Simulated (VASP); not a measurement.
Crystal: V.

```
V
1.0
     4.22287    0.00000    0.00000
    -2.11144    3.65712    0.00000
     0.00000    0.00000    2.61818
V
3
Direct
  0.00000 0.00000 0.00000
  0.33333 0.66667 0.50000
  0.66667 0.33333 0.50000
```

This isn't the form of V at room conditions, which is bcc.

| Quantity | Value |
| --- | --- |
| Program | VASP 6.6.1 |
| Task | relaxation of cell and atoms |
| Functional | PBE |
| Potentials or basis | VASP PAW PBE potentials, release 64 (V_sv) |
| Cutoff | 600 eV |
| k mesh | 8 × 8 × 12 |
| Occupations | fermi-dirac, width 0.08 eV |
| Spin | no spin polarisation |

At the start: pressure 4.2 GPa; volume 13.48 Å³/atom.

Question: How do energy, volume and symmetry change on relaxing?

Answer: Over 12 steps the energy falls by 132.5 meV/atom and the volume is 13.70 Å³/atom (+1.6 %); space group P6/mmm (No. 191, to 0.1 Å) before and after.

Step by step:
```tsv
step	energy change (eV)	largest force (eV/Å)	pressure (GPa)	volume (Å³)
1	0.0000	0.0000	4.20	40.43
2	-0.3641	0.0000	-5.09	42.34
3	-0.3671	0.0000	-5.43	42.46
4	-0.3676	0.0000	5.81	39.86
5	-0.3974	0.0000	-0.19	41.13
6	-0.3974	0.0000	-0.08	41.11
7	-0.3975	0.0000	0.09	41.07
8	-0.3975	0.0000	0.06	41.07
9	-0.3975	0.0000	0.05	41.07
10	-0.3975	0.0000	0.06	41.07
11	-0.3975	0.0000	-0.06	41.10
12	-0.3975	0.0000	-0.03	41.09
```

Final structure:
```yaml
crystal:
  lattice:
    - [4.45311, 0.00000, 0.00000]
    - [-2.22656, 3.85651, 0.00000]
    - [0.00000, 0.00000, 2.39245]
  atoms:
    - { symbol: V, position: [0.00000, 0.00000, 0.00000] }
    - { symbol: V, position: [0.33333, 0.66667, 0.50000] }
    - { symbol: V, position: [0.66667, 0.33333, 0.50000] }
```

Timing: the PBE cell relaxation behind this (3 atoms in its input) took 4.3 min (wall time) on one MPI rank of Intel Xeon 6975P-C (Granite Rapids). The command was `mpirun -np 1 vasp_std > vasp.out`. The host was shared, so the time is rough.
